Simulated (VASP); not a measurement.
# As (R-3m) in VASP: notebook, part 2 of 2

VASP 6.6.1. The steps go on from the part before.

**6. Relaxation of cell and atoms, PBE+D4**

This run uses another cell than the first one, of 20.92 Å³/atom.

The input, INCAR:

```
PREC     = Accurate       # precision mode
ENCUT    = 600            # plane-wave cutoff, eV
EDIFF    = 1E-7           # SCF threshold, eV
ISMEAR   = -1             # smearing method
SIGMA    = 0.02           # smearing width, eV
LREAL    = False          # projectors in reciprocal space
LASPH    = True           # aspherical terms in the spheres
NELM     = 60             # most SCF steps
ALGO     = Normal         # electronic algorithm
ISIF     = 3              # what is computed and relaxed
LWAVE    = False          # write WAVECAR
LCHARG   = False          # write CHGCAR
GGA      = PE             # functional
IVDW     = 13             # dispersion correction
IBRION   = 2              # ionic algorithm
NSW      = 80             # ionic steps
EDIFFG   = -0.005         # ionic threshold
```

The input, KPOINTS:

```
regular mesh
0
Gamma
  8 8 8
```

The input, POSCAR:

```
As
1.0
    1.8944516603      1.0937621760      3.3654717488
   -1.8944516603      1.0937621760      3.3654717488
    0.0000000000     -2.1875243521      3.3654717488
As
2
Direct
    0.7700882050      0.7700882050      0.7700882050
    0.2299117950      0.2299117950      0.2299117950
```

Potentials or basis: VASP PAW PBE potentials, release 64 (As).

On the command line:

```bash
cat potpaw_PBE.64/As/POTCAR > POTCAR
mpirun -np 1 vasp_std > vasp.out
```

OUTCAR:

```text
PREC = Accurate
   ENCUT = 600
   EDIFF = 1E-7
   ISMEAR = -1
   LREAL = False
   LASPH = True
   NELM = 60
   ISIF = 3
   GGA = PE
   IVDW = 13
   IBRION = 2
   NSW = 80
   EDIFFG = -0.005

 ion  position               nearest neighbor table
   1  0.770  0.770  0.770-   2 2.53   2 2.53   2 2.53
   2  0.230  0.230  0.230-   1 2.53   1 2.53   1 2.53

  LATTYP: Found a trigonal (rhomboedric) cell.
 ALAT       =     4.0139335922
 COS(alpha) =     0.5544907910

  Lattice vectors:

 A1 = (   1.8944516603,   1.0937621760,   3.3654717488)
 A2 = (  -1.8944516603,   1.0937621760,   3.3654717488)
 A3 = (   0.0000000000,  -2.1875243521,   3.3654717488)

Analysis of symmetry for initial positions (statically):
=====================================================================
 Subroutine PRICEL returns:
 Original cell was already a primitive cell.

 Routine SETGRP: Setting up the symmetry group for a
 trigonal (rhombohedral) supercell.

 Subroutine GETGRP returns: Found 12 space group operations
[... 332 lines left out ...]
  ---------------------------------------------------
  free energy    TOTEN  =        -9.32373177 eV

  energy without entropy =       -9.32319963  energy(sigma->0) =       -9.32346570

 E-fermi :   5.8345     XC(G=0): -10.1167

 val. band max:        5.8292633051   @ k =   0.3750   0.1250   0.1250
 cond. band min:       5.9039453273   @ k =   0.3750   0.1250   0.1250
 fundamental gap:      0.0746820222
 Fermi energy:         5.8345193928

 k-point     1 :       0.0000    0.0000    0.0000
  band No.  band energies     occupation
      1      -9.3892      2.00000
      2       0.1258      2.00000
      3       3.3761      2.00000
      4       3.6143      2.00000
      5       3.6143      2.00000
      6       7.8156      0.00000
      7       8.8335      0.00000
      8       8.8335      0.00000
      9      12.1847      0.00000
[... 265 lines left out ...]
 k-point    24 :       0.3750    0.1250    0.1250
  band No.  band energies     occupation
      1      -8.1984      2.00000
      2      -3.0471      2.00000
      3       1.6462      2.00000
      4       3.6471      2.00000
      5       5.8293      1.13065
      6       5.9039      0.06028
      7       6.8065      0.00000
      8       9.3318      0.00000
      9      11.8968      0.00000

 [... further k-points ...]

------------------------ aborting loop because EDIFF is reached ----------------------------------------

  DFT-D4 for vdW energy calculation

  Edisp (eV):   -0.92642
[... 25 lines left out ...]
  FREE ENERGIE OF THE ION-ELECTRON SYSTEM (eV)
  ---------------------------------------------------
  free  energy   TOTEN  =       -10.2501557866 eV

  energy  without entropy=      -10.2496236376  energy(sigma->0) =      -10.24988971

 reached required accuracy - stopping structural energy minimisation
```

OSZICAR:

```text
N       E                     dE             d eps       ncg     rms          rms(c)
DAV:   1     0.332923517329E+02    0.33292E+02   -0.47664E+03  1170   0.104E+03
DAV:   2    -0.803085561714E+01   -0.41323E+02   -0.40384E+02  1886   0.129E+02
DAV:   3    -0.932574320830E+01   -0.12949E+01   -0.12919E+01  1412   0.272E+01
DAV:   4    -0.933188077351E+01   -0.61376E-02   -0.61368E-02  1409   0.196E+00
[... 29 lines left out ...]
       N       E                     dE             d eps       ncg     rms          rms(c)
DAV:   1    -0.932375825657E+01    0.96262E-03   -0.41936E-03  1178   0.379E-01    0.285E-02
DAV:   2    -0.932374304898E+01    0.15208E-04   -0.12371E-04  1201   0.853E-02    0.165E-02
DAV:   3    -0.932373178604E+01    0.11263E-04   -0.34979E-05  1269   0.347E-02    0.334E-03
DAV:   4    -0.932373177485E+01    0.11189E-07   -0.89595E-07  1255   0.774E-03
   5 F= -.10250156E+02 E0= -.10249890E+02  d E =-.322324E-04
```

CONTCAR:

```text
As
   1.00000000000000
     1.8971452484171374    1.0953173198244717    3.3618407519335594
    -1.8971452484171374    1.0953173198244717    3.3618407519335594
     0.0000000000000000   -2.1906346397489771    3.3618407519335243
  As
     2
Direct
     0.7698295431374271    0.7698295431374271    0.7698295431374271
     0.2301704568625728    0.2301704568625728    0.2301704568625728

  0.00000000E+00  0.00000000E+00  0.00000000E+00
  0.00000000E+00  0.00000000E+00  0.00000000E+00
```

Wall time 59 s (1 thread of Intel Xeon Platinum 8488C (Sapphire Rapids), shared host); peak memory 0.19 GiB.

Results:

| Quantity | Value |
| --- | --- |
| Free energy | -10.2502 eV |
| Relaxed volume | 20.96 Å³/atom |
| Relaxed cell | a = 4.013 Å, b = 4.013 Å, c = 4.013 Å, α = 56.43°, β = 56.43°, γ = 56.43° |
| Space group after relaxing (to 0.1 Å) | R-3m (No. 166) |
| Energy gained by relaxing | 0.1 meV/atom |
| Ionic steps | 5 |
| Pressure after relaxing | 0.0 GPa |
| Band gap on the k mesh | zero (bands 5 and 6 overlap by 0.41 eV) |
| Dispersion energy per atom | -0.463 eV |

Step by step:
```tsv
step	energy change (eV)	largest force (eV/Å)	pressure (GPa)	volume (Å³)
1	0.0000	0.0442	0.30	41.84
2	-0.0001	0.0202	-0.27	42.08
3	-0.0002	0.0066	-0.03	41.98
4	-0.0002	0.0045	-0.02	41.96
5	-0.0002	0.0020	0.00	41.91
```

Final structure:
```
As
1.0
     1.89715    1.09532    3.36184
    -1.89715    1.09532    3.36184
     0.00000   -2.19063    3.36184
As
2
Direct
  0.76983 0.76983 0.76983
  0.23017 0.23017 0.23017
```

**7. Overview**

| task | level | potentials or basis | cell | cutoff (eV) | gap on the mesh (eV) | pressure (GPa) | largest force (eV/Å) |
| --- | --- | --- | --- | --- | --- | --- | --- |
| single point | PBE | VASP PAW PBE potentials, release 64 (As) | a = 4.172 Å, angles 53.6°, 2 atoms, atomic positions A | 520 | none | 3.0 | 0.32 |
| single point | LDA | VASP PAW LDA potentials, release 64 (As) | a = 4.172 Å, angles 53.6°, 2 atoms, atomic positions A | 520 | none | -1.8 | 0.16 |
| single point | r2SCAN+rVV10 | VASP PAW PBE potentials, release 64 (As) | a = 4.172 Å, angles 53.6°, 2 atoms, atomic positions A | 520 | none | 0.3 | 0.05 |
| single point | r2SCAN | VASP PAW PBE potentials, release 64 (As) | a = 4.172 Å, angles 53.6°, 2 atoms, atomic positions A | 520 | none | 1.0 | 0.01 |
| relaxation of cell and atoms | PBE+D4 | VASP PAW PBE potentials, release 64 (As) | relaxed from a = 4.014 Å, angles 56.3°, 2 atoms, atomic positions B | 600 | none | 0.0 | - |

Alike in all rows: no spin polarisation; k mesh 8 × 8 × 8; smearing fermi-dirac 0.02 eV.

Caveats: the PAW data sets were made with another functional, which shifts forces and pressure a little (at least some runs); the cell stands under pressure (at least some runs).

Total energies depend on the potentials used, so only differences within one code and one set of settings carry meaning.

The gap in the log of VASP goes by the Fermi energy; the results here count the filled bands.